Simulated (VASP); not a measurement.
Here is a VASP 6.6.1 calculation.

File INCAR:

```
SYSTEM = Te2Mo
PREC = Accurate
ENCUT = 500
EDIFF = 1E-7
ISMEAR = 0
SIGMA = 0.01
LREAL = .False.
LASPH = .True.
NELM = 120
ALGO = Normal
ISIF = 3
LWAVE = .False.
LCHARG = .False.
IBRION = 2
NSW = 80
EDIFFG = -0.001
GGA_COMPAT = .False.
NELMIN = 4
```

Contents of KPOINTS:

```
Automatic mesh
0
Gamma
  10 10 2
  0 0 0
```

Contents of POSCAR:

```
Te2Mo
1.0
    3.4731690474      0.0000000000      0.0000000000
   -1.7365845237      3.0078526266      0.0000000000
    0.0000000000      0.0000000000     13.7821853177
Te Mo
4 2
Direct
    0.3333333333      0.6666666667      0.6196864431
    0.6666666667      0.3333333333      0.1196864431
    0.6666666667      0.3333333333      0.3803135569
    0.3333333333      0.6666666667      0.8803135569
    0.3333333333      0.6666666667      0.2500000000
    0.6666666667      0.3333333333      0.7500000000
```

Potentials or basis: VASP PAW LDA potentials, release 64 (Te, Mo_sv).

Command:

```sh
$ cat potpaw_LDA.64/Te/POTCAR potpaw_LDA.64/Mo_sv/POTCAR > POTCAR
$ mpirun -np 1 vasp_std > vasp.out
```

Question: Estimate the relaxed volume.

Answer: 24.00 Å³/atom.

Question: Estimate the relaxed cell.

Answer: a = 3.475 Å, b = 3.475 Å, c = 13.775 Å, α = 90.00°, β = 90.00°, γ = 120.00°.

Final structure:
```yaml
crystal:
  lattice:
    - [3.47458, 0.00000, 0.00000]
    - [-1.73729, 3.00908, 0.00000]
    - [0.00000, 0.00000, 13.77525]
  atoms:
    - { symbol: Te, position: [0.33333, 0.66667, 0.61938] }
    - { symbol: Te, position: [0.66667, 0.33333, 0.11938] }
    - { symbol: Te, position: [0.66667, 0.33333, 0.38062] }
    - { symbol: Te, position: [0.33333, 0.66667, 0.88062] }
    - { symbol: Mo, position: [0.33333, 0.66667, 0.25000] }
    - { symbol: Mo, position: [0.66667, 0.33333, 0.75000] }
```

Run time: the LDA cell relaxation behind this (6 atoms in its input) took 18 min of wall time on one MPI rank of virtual AMD Turin. The host was shared, so the time is rough.
